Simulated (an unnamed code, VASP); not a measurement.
## BeAl6 in VASP and in the unnamed code

```
CELL_PARAMETERS angstrom
2.81426 -5.61714 0.00000
2.81426 5.61714 0.00000
0.00000 0.00000 3.75095
ATOMIC_POSITIONS crystal
Be 0.50000 0.50000 0.50000
Al 0.87083 0.63843 0.00000
Al 0.12917 0.36157 0.00000
Al 0.63843 0.87083 0.00000
Al 0.36157 0.12917 0.00000
Al 0.74148 0.25852 0.50000
Al 0.25852 0.74148 0.50000
```

Alike in both runs: functional PBE; k mesh 8 × 8 × 10; occupations gaussian, width 0.1 eV; no spin polarisation.

The unnamed code relaxed the structure, and its values are those at the end. VASP's run is a single point on that final structure, the one shown.

|  | VASP | unnamed code |
| --- | --- | --- |
| version | VASP 6.6.1 | unnamed code |
| potentials or method | VASP PAW PBE potentials, release 64 (Be, Al) | scalar-relativistic, plane waves, PAW |
| plane-wave cutoff (eV) | 520 | 420 |
| valence electrons in the cell | 20 | 20 |

```tsv
	VASP	unnamed code	unnamed code less VASP
gap on the k mesh at the Fermi level (eV)	none	none	-
pressure (GPa)	0.0	0.0	+0.02
```

A gap of «none» marks a metal or a gap that the smearing closes.

Cost of the runs:

|  | VASP | unnamed code |
| --- | --- | --- |
| wall time | not given | 38 s |
| run on | 1 core | 1 thread |
| processor | virtual AMD Turin | Intel Xeon Platinum 8581C (Emerald Rapids) |
| launch command | `mpirun -np 1 vasp_std > vasp.out` | `dft run input.yaml --threads 1 --pin off --max-ram 2560MiB --backend cpu --events-out ev --progress --plain --runs-dir out` |

Each run was timed once on a host shared with other jobs, which can slow it. The unnamed code's time covers its whole relaxation, of 4 steps. The unnamed code was a development build. These times show the scale of the cost.
